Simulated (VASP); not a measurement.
A run of VASP 6.6.1:

Contents of INCAR:

```
SYSTEM = Lu2SiF3
ALGO = Normal
EDIFF = 1E-6
ENCUT = 520
GGA = PE
ISIF = 2
ISMEAR = 0
LASPH = .TRUE.
LCHARG = .FALSE.
LREAL = .FALSE.
LWAVE = .FALSE.
NBANDS = 46
NELM = 60
PREC = Accurate
SIGMA = 0.1
```

File KPOINTS:

```
k-points
0
G
  12 12 10
  0 0 0
```

The input POSCAR:

```
Lu2SiF3
1.0
    5.4176069968      0.0000000000      0.0000000000
   -2.7088034984      4.6917852869      0.0000000000
    0.0000000000      0.0000000000      3.5796115350
Lu Si F
2 1 3
Direct
    0.3333333333      0.6666666667      0.0000000000
    0.6666666667      0.3333333333      0.0000000000
    0.0000000000      0.0000000000      0.0000000000
    0.5000000000      0.0000000000      0.5000000000
    0.0000000000      0.5000000000      0.5000000000
    0.5000000000      0.5000000000      0.5000000000
```

Potentials or basis: VASP PAW PBE potentials, release 64 (Lu, Si, F).

Run with:

```bash
$ cat potpaw_PBE.64/Lu/POTCAR potpaw_PBE.64/Si/POTCAR potpaw_PBE.64/F/POTCAR > POTCAR
$ mpirun -np 1 vasp_std > vasp.out
```

Hardware: 1 thread of Intel Xeon 8481C (shared host).

Q: How long does it take, and how much memory?

A: It took 12 min on 1 thread of Intel Xeon 8481C, on a shared host, peak memory 0.5 GiB. Counts: scf iterations 18, k points 114.
